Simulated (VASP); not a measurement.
# ZnO in VASP: a series of runs

Runs on ZnO. Level: PBE+D3(BJ). Tasks: single point.

Everything below comes from runs of VASP 6.6.1. Logs are shortened: lines on timing, memory, paths and dates and some standing lists are left out, and cuts for length are marked.

## 1. The cell of the first run

The cell holds a slab with vacuum, 4 atoms: a = 3.272 Å, b = 3.272 Å, c = 17.500 Å, α = 90.00°, β = 90.00°, γ = 120.00°.

## 2. Single point, PBE+D3(BJ)

INCAR

```
PREC = Accurate
ENCUT = 520
EDIFF = 1E-6
ISMEAR = 0
SIGMA = 0.05
LREAL = F
LASPH = T
NELM = 120
ALGO = Normal
ISIF = 2
LWAVE = F
LCHARG = T
LDIPOL = T
IDIPOL = 3
DIPOL = 0.5 0.5 0.357
GGA = PE
IVDW = 12
LELF = T
LVHAR = T
LVACPOTAV = T
NBANDS = 26
GGA_COMPAT = F
NELMDL = -8
```

KPOINTS

```
Automatic mesh
0
Gamma
  9 9 1
```

POSCAR

```
ZnO
1.0
    3.2718507662      0.0000000000      0.0000000000
   -1.6359253831      2.8335058809      0.0000000000
    0.0000000000      0.0000000000     17.5000000000
Zn O
2 2
Direct
    0.3333333333      0.6666666667      0.2571428571
    0.3333333333      0.6666666667      0.4571428571
    0.6666666667      0.3333333333      0.2571428571
    0.0000000000      1.0000000000      0.4571428571
```

Potentials or basis: VASP PAW PBE potentials, release 64 (Zn, O).

Command:

```bash
> cat potpaw_PBE.64/Zn/POTCAR potpaw_PBE.64/O/POTCAR > POTCAR
> mpirun -np 1 vasp_std > vasp.out
```

OUTCAR:

```text
PREC = Accurate
   ENCUT = 520
   EDIFF = 1E-6
   ISMEAR = 0
   LREAL = F
   LASPH = T
   NELM = 120
   ISIF = 2
   GGA = PE
   IVDW = 12
   NELMDL = -8
 IVDW          = 12

 ion  position               nearest neighbor table
   1  0.333  0.667  0.257-   3 1.89   3 1.89   3 1.89
   2  0.333  0.667  0.457-   4 1.89   4 1.89   4 1.89
   3  0.667  0.333  0.257-   1 1.89   1 1.89   1 1.89
   4  0.000  0.000  0.457-   2 1.89   2 1.89   2 1.89

  LATTYP: Found a hexagonal cell.
 ALAT       =     3.2718507662
 C/A-ratio  =     5.3486547066

  Lattice vectors:

 A1 = (   3.2718507662,   0.0000000000,   0.0000000000)
 A2 = (  -1.6359253831,   2.8335058809,   0.0000000000)
 A3 = (   0.0000000000,   0.0000000000,  17.5000000000)

Analysis of symmetry for initial positions (statically):
=====================================================================
 Subroutine PRICEL returns:
 Original cell was already a primitive cell.

 Routine SETGRP: Setting up the symmetry group for a
 hexagonal supercell.

 Subroutine GETGRP returns: Found 12 space group operations
 (whereof  6 operations were pure point group operations)
 out of a pool of 24 trial point group operations.

The static configuration has the point symmetry C_3v.
 The point group associated with its full space group is D_3d.

Analysis of symmetry for dynamics (positions and initial velocities):
=====================================================================
 Subroutine PRICEL returns:
 Original cell was already a primitive cell.

 Routine SETGRP: Setting up the symmetry group for a
 hexagonal supercell.

 Subroutine GETGRP returns: Found 12 space group operations
 (whereof  6 operations were pure point group operations)
 out of a pool of 24 trial point group operations.

The dynamic configuration has the point symmetry C_3v.
 The point group associated with its full space group is D_3d.

 Subroutine INISYM returns: Found 12 space group operations
 (whereof  6 operations are pure point group operations),
 and found     1 'primitive' translations

----------------------------------------------------------------------------------------

                                     Primitive cell

  volume of cell :     162.2391

  direct lattice vectors                    reciprocal lattice vectors
     3.271850766  0.000000000  0.000000000     0.305637412  0.176459842  0.000000000
    -1.635925383  2.833505881  0.000000000     0.000000000  0.352919684  0.000000000
     0.000000000  0.000000000 17.500000000     0.000000000  0.000000000  0.057142857

  length of vectors
     3.271850766  3.271850766 17.500000000     0.352919684  0.352919684  0.057142857

  position of ions in fractional coordinates (direct lattice)
     0.333333333  0.666666667  0.257142857
     0.333333333  0.666666667  0.457142857
     0.666666667  0.333333333  0.257142857
     0.000000000  0.000000000  0.457142857

  ion indices of the primitive-cell ions
   primitive index   ion index
                 1           1
                 2           2
                 3           3
                 4           4

----------------------------------------------------------------------------------------

 KPOINTS: Automatic mesh

Automatic generation of k-mesh.
 Grid dimensions read from file:
 generate k-points for:    9    9    1

 Generating k-lattice:

  Cartesian coordinates                     Fractional coordinates (reciprocal lattice)
     0.033959712  0.019606649  0.000000000     0.111111111 -0.000000000  0.000000000
     0.000000000  0.039213298  0.000000000     0.000000000  0.111111111  0.000000000
     0.000000000  0.000000000  0.057142857     0.000000000  0.000000000  1.000000000

  Length of vectors
     0.039213298  0.039213298  0.057142857

  Shift w.r.t. Gamma in fractional coordinates (k-lattice)
     0.000000000  0.000000000  0.000000000

 Subroutine IBZKPT returns following result:
 ===========================================

 Found     12 irreducible k-points:

 Following reciprocal coordinates:
            Coordinates               Weight
  0.000000  0.000000  0.000000      1.000000
  0.111111  0.000000  0.000000      6.000000
  0.222222  0.000000  0.000000      6.000000
  0.333333  0.000000  0.000000      6.000000
  0.444444  0.000000  0.000000      6.000000
  0.111111  0.111111  0.000000      6.000000
  0.222222  0.111111  0.000000     12.000000
  0.333333  0.111111  0.000000     12.000000
  0.444444  0.111111  0.000000      6.000000
  0.222222  0.222222  0.000000      6.000000
  0.333333  0.222222  0.000000     12.000000
  0.333333  0.333333  0.000000      2.000000
   k-points           NKPTS =     12   k-points in BZ     NKDIM =     12   number of bands    NBANDS=     26
   number of dos      NEDOS =    301   number of ions     NIONS =      4
   total plane-waves  NPLWV =  80640
   dimension x,y,z NGX =    24 NGY =   24 NGZ =  140
   dimension x,y,z NGXF=    48 NGYF=   48 NGZF=  280
   ions per type =               2   2
   NGX,Y,Z   is equivalent  to a cutoff of  12.19, 12.19, 13.30 a.u.
   NGXF,Y,Z  is equivalent  to a cutoff of  24.39, 24.39, 26.60 a.u.
 SYSTEM =  unknown system
   PREC   = accura    normal or accurate (medium, high low for compatibility)
   ISTART =      0    job   : 0-new  1-cont  2-samecut
   ICHARG =      2    charge: 1-file 2-atom 10-const
   ISPIN  =      1    spin polarized calculation?
   LNONCOLLINEAR =      F non collinear calculations
   LSORBIT =      F    spin-orbit coupling
   LASPH  =      T    aspherical Exc in radial PAW
   ENCUT  =  520.0 eV  38.22 Ry    6.18 a.u.   6.08  6.08 32.54*2*pi/ulx,y,z
   NELM   =    120;   NELMIN=  2; NELMDL= -8     # of ELM steps
   EDIFF  = 0.1E-05   stopping-criterion for ELM
   LREAL  =      F    real-space projection
   EDIFFG = 0.1E-04   stopping-criterion for IOM
   NSW    =      0    number of steps for IOM
   IBRION =     -1    ionic relax: 0-MD 1-quasi-New 2-CG
   NFREE  =      0    steps in history (QN), initial steepest desc. (CG)
   ISIF   =      2    stress and relaxation
   ISYM   =      2    0-nonsym 1-usesym 2-fastsym
   POTIM  = 0.5000    time-step for ionic-motion
   TEBEG  =    0.0;   TEEND  =   0.0 temperature during run
   PSTRESS=    0.0 pullay stress
   NELECT =      36.0000    total number of electrons
   NUPDOWN=      -1.0000    fix difference up-down
   EMIN   =  10.00;   EMAX   =-10.00  energy-range for DOS
   EFERMI =   0.00;   METHOD = LEGACY
   ISMEAR =     0;   SIGMA  =   0.05  broadening in eV -4-tet -1-fermi 0-gaus
   EFERMI_NEDOS =   21; number of points for ismear=-14 and -15
   IALGO  =     38    algorithm
   IMIX   =      4    mixing-type and parameters
     AMIX     =   0.40;   BMIX     =  1.00
     AMIX_MAG =   1.60;   BMIX_MAG =  1.00
  volume/ion in A,a.u.               =      40.56       273.71
  Fermi-wavevector in a.u.,A,eV,Ry     =   0.991114  1.872935 13.365108  0.982308
  Thomas-Fermi vector in A             =   2.122833
   LORBIT       =      0    0 simple, 1 ext, 2 COOP (PROOUT), +10 PAW based schemes
   GGA     = PE    functional components
   LHFCALC =     F    Hartree Fock is set to
   AEXX    =    0.0000 exact exchange contribution
   IVDW    =    12    specifies the selected vdW correction
   LEPSILON=     F    determine dielectric tensor
   LRPA    =     F    only Hartree local field effects (RPA)
 non-spin polarized calculation
 Gauss-broadening in eV      SIGMA  =   0.05
  energy-cutoff  :      520.00
  volume of cell :      162.24
 maximum number of plane-waves:      4400
   NGX = 13   NGY = 13   NGZ = 65

 dipolmoment           0.000000      0.000000      0.000057 electrons x Angstroem

 number of electron      36.0000060 magnetization

 dipolmoment           0.000000      0.000000     -0.000001 electrons x Angstroem

 Free energy of the ion-electron system (eV)
  ---------------------------------------------------
  ext. energy  EPLUGINS =         0.00000000
  ---------------------------------------------------
  free energy    TOTEN  =       -16.95830547 eV

  energy without entropy =      -16.95830547  energy(sigma->0) =      -16.95830547

 E-fermi :  -3.1003     XC(G=0):  -4.1137

 val. band max:       -3.3273362150   @ k =   0.0000   0.0000   0.0000
 cond. band min:      -2.0790723096   @ k =   0.0000   0.0000   0.0000
 fundamental gap:      1.2482639054
 Fermi energy:        -3.1002516180

 k-point     1 :       0.0000    0.0000    0.0000
  band No.  band energies     occupation
      1     -20.8850      2.00000
      2     -20.8385      2.00000
      3      -9.5115      2.00000
      4      -9.5115      2.00000
      5      -9.5029      2.00000
      6      -9.5029      2.00000
[... 18 lines left out ...]
     25       4.1298      0.00000
     26       7.0469      0.00000

 k-point     2 :       0.1111    0.0000    0.0000
  band No.  band energies     occupation
      1     -20.8283      2.00000
      2     -20.7845      2.00000
      3      -9.5350      2.00000
      4      -9.5280      2.00000
      5      -9.4282      2.00000
      6      -9.4195      2.00000
[... 18 lines left out ...]
     25       4.3066      0.00000
     26       7.1169      0.00000

 k-point     3 :       0.2222    0.0000    0.0000
  band No.  band energies     occupation
      1     -20.6817      2.00000
      2     -20.6454      2.00000
      3      -9.5539      2.00000
      4      -9.5506      2.00000
      5      -9.1957      2.00000
      6      -9.1871      2.00000
[... 18 lines left out ...]
     25       4.8462      0.00000
     26       6.9712      0.00000

 k-point     4 :       0.3333    0.0000    0.0000
  band No.  band energies     occupation
      1     -20.5088      2.00000
      2     -20.4838      2.00000
      3      -9.4778      2.00000
      4      -9.4774      2.00000
      5      -8.8783      2.00000
      6      -8.8708      2.00000
[... 18 lines left out ...]
     25       5.6231      0.00000
     26       5.8112      0.00000

 k-point     5 :       0.4444    0.0000    0.0000
  band No.  band energies     occupation
      1     -20.3908      2.00000
      2     -20.3776      2.00000
      3      -9.3297      2.00000
      4      -9.3255      2.00000
      5      -8.6766      2.00000
      6      -8.6213      2.00000
[... 18 lines left out ...]
     25       5.5917      0.00000
     26       6.1021      0.00000

 k-point     6 :       0.1111    0.1111    0.0000
  band No.  band energies     occupation
      1     -20.7266      2.00000
      2     -20.6879      2.00000
      3      -9.5540      2.00000
      4      -9.5512      2.00000
      5      -9.2678      2.00000
      6      -9.2602      2.00000
[... 18 lines left out ...]
     25       4.6578      0.00000
     26       7.2350      0.00000

 k-point     7 :       0.2222    0.1111    0.0000
  band No.  band energies     occupation
      1     -20.5665      2.00000
      2     -20.5372      2.00000
      3      -9.5140      2.00000
      4      -9.5124      2.00000
      5      -8.9806      2.00000
      6      -8.9736      2.00000
[... 18 lines left out ...]
     25       5.4235      0.00000
     26       6.2245      0.00000

 k-point     8 :       0.3333    0.1111    0.0000
  band No.  band energies     occupation
      1     -20.4205      2.00000
      2     -20.4030      2.00000
      3      -9.3635      2.00000
      4      -9.3622      2.00000
      5      -8.6623      2.00000
      6      -8.6561      2.00000
[... 18 lines left out ...]
     25       5.4562      0.00000
     26       6.1968      0.00000

 k-point     9 :       0.4444    0.1111    0.0000
  band No.  band energies     occupation
      1     -20.3602      2.00000
      2     -20.3507      2.00000
      3      -9.2488      2.00000
      4      -9.2470      2.00000
      5      -8.6756      2.00000
      6      -8.5920      2.00000
[... 18 lines left out ...]
     25       6.1793      0.00000
     26       6.4779      0.00000

 k-point    10 :       0.2222    0.2222    0.0000
  band No.  band energies     occupation
      1     -20.4329      2.00000
      2     -20.4136      2.00000
      3      -9.3712      2.00000
      4      -9.3668      2.00000
      5      -8.6623      2.00000
      6      -8.6551      2.00000
[... 18 lines left out ...]
     25       5.7412      0.00000
     26       6.3815      0.00000

 k-point    11 :       0.3333    0.2222    0.0000
  band No.  band energies     occupation
      1     -20.3426      2.00000
      2     -20.3339      2.00000
      3      -9.1771      2.00000
      4      -9.1722      2.00000
      5      -8.6439      2.00000
      6      -8.5879      2.00000
[... 18 lines left out ...]
     25       6.1055      0.00000
     26       6.6368      0.00000

 k-point    12 :       0.3333    0.3333    0.0000
  band No.  band energies     occupation
      1     -20.3095      2.00000
      2     -20.3095      2.00000
      3      -9.0728      2.00000
      4      -9.0641      2.00000
      5      -8.6169      2.00000
      6      -8.6169      2.00000
[... 18 lines left out ...]
     25       6.2032      0.00000
     26       6.3819      0.00000

------------------------ aborting loop because EDIFF is reached ----------------------------------------

 Edisp (eV)   -0.47113

 E8    (eV) :    -0.1846

  FORCE on cell =-STRESS in cart. coord.  units (eV):
  Direction    XX          YY          ZZ          XY          YZ          ZX
  --------------------------------------------------------------------------------------
  -------------------------------------------------------------------------------------
  Total       0.33611     0.33611    -0.29098    -0.00000     0.00000    -0.00000
  in kB       3.31922     3.31922    -2.87350    -0.00000     0.00000    -0.00000
  external pressure =        1.25 kB  Pullay stress =        0.00 kB

 VOLUME and BASIS-vectors are now :
 -----------------------------------------------------------------------------
  energy-cutoff  :      520.00
  volume of cell :      162.24
      direct lattice vectors                 reciprocal lattice vectors
     3.271850766  0.000000000  0.000000000     0.305637412  0.176459842  0.000000000
    -1.635925383  2.833505881  0.000000000     0.000000000  0.352919684  0.000000000
     0.000000000  0.000000000 17.500000000     0.000000000  0.000000000  0.057142857

 POSITION                                       TOTAL-FORCE (eV/Angst)
 -----------------------------------------------------------------------------------
     -0.00000      1.88900      4.50000         0.000000     -0.000000      0.092615
     -0.00000      1.88900      8.00000        -0.000000      0.000000     -0.092615
      1.63593      0.94450      4.50000         0.000000     -0.000000     -0.023827
      0.00000      0.00000      8.00000        -0.000000      0.000000      0.023827
 -----------------------------------------------------------------------------------
    total drift:                               -0.000000      0.000000     -0.000048

  FREE ENERGIE OF THE ION-ELECTRON SYSTEM (eV)
  ---------------------------------------------------
  free  energy   TOTEN  =       -17.4294374839 eV

  energy  without entropy=      -17.4294374839  energy(sigma->0) =      -17.42943748

 vacuum level on the upper side and lower side of the slab         1.844         1.844
```

Run time: 1.8 min. Hardware: 1 thread of Intel Xeon 8481C, shared host; peak memory 0.29 GiB.

Results:

- Free energy: -17.4294 eV
- Largest force: 0.093 eV/Å
- Band gap on the k mesh: 1.25 eV
- Dispersion energy per atom: -0.118 eV

Forces on the atoms (eV/Å):
```
Zn   0.000  0.000  0.093
Zn   0.000  0.000 -0.093
O    0.000  0.000 -0.024
O    0.000  0.000  0.024
```

## 3. Single point, PBE+D3(BJ) (layers slid over each other)

INCAR

```
PREC = Accurate ; ENCUT = 520
EDIFF = 1E-6 ; ISMEAR = 0
SIGMA = 0.05 ; LREAL = F
LASPH = T ; NELM = 120
ALGO = Normal ; ISIF = 2
LWAVE = F ; LCHARG = T
LDIPOL = T ; IDIPOL = 3
DIPOL = 0.5 0.5 0.380 ; GGA = PE
IVDW = 12 ; LELF = T
LVHAR = T ; LVACPOTAV = T
NBANDS = 26 ; GGA_COMPAT = F
NELMDL = -8
```

KPOINTS

```
regular mesh
0
Gamma
  9 9 1
```

POSCAR

```
ZnO
1.0
    3.2718507662      0.0000000000      0.0000000000
   -1.6359253831      2.8335058809      0.0000000000
    0.0000000000      0.0000000000     17.5000000000
Zn O
2 2
Direct
    0.3333333333      0.6666666667      0.2571428571
    1.0000000000      0.0000000000      0.5028571429
    0.6666666667      0.3333333333      0.2571428571
    0.6666666667      0.3333333333      0.5028571429
```

Potentials or basis: VASP PAW PBE potentials, release 64 (Zn, O).

Command:

```bash
> cat potpaw_PBE.64/Zn/POTCAR potpaw_PBE.64/O/POTCAR > POTCAR
> mpirun -np 1 vasp_std > vasp.out
```

Run time: 66 s. Hardware: 1 thread of Intel Xeon (Emerald Rapids), shared host; peak memory 0.29 GiB.

The run converged. Its results:

```yaml
Free_energy: -17.3681 eV
Largest_force: 0.056 eV/Å
Band_gap_on_the_k_mesh: 1.36 eV
Dispersion_energy_per_atom: -0.102 eV
```

Forces on the atoms (eV/Å):
```
Zn   0.000  0.000  0.056
Zn   0.000  0.000 -0.056
O    0.000  0.000  0.003
O    0.000  0.000 -0.003
```

Levels at points of the mesh, in eV from the valence-band top:
```
           k point  band 14  band 15  band 16  band 17  band 18  band 19  band 20  band 21  band 22  band 23
(0.00, 0.00, 0.00)    -2.42     0.00     0.00     0.00     0.00     1.36     2.06     4.45     5.12     5.56
```

Caveat: the cell differs from its parent crystal (layers slid over each other).
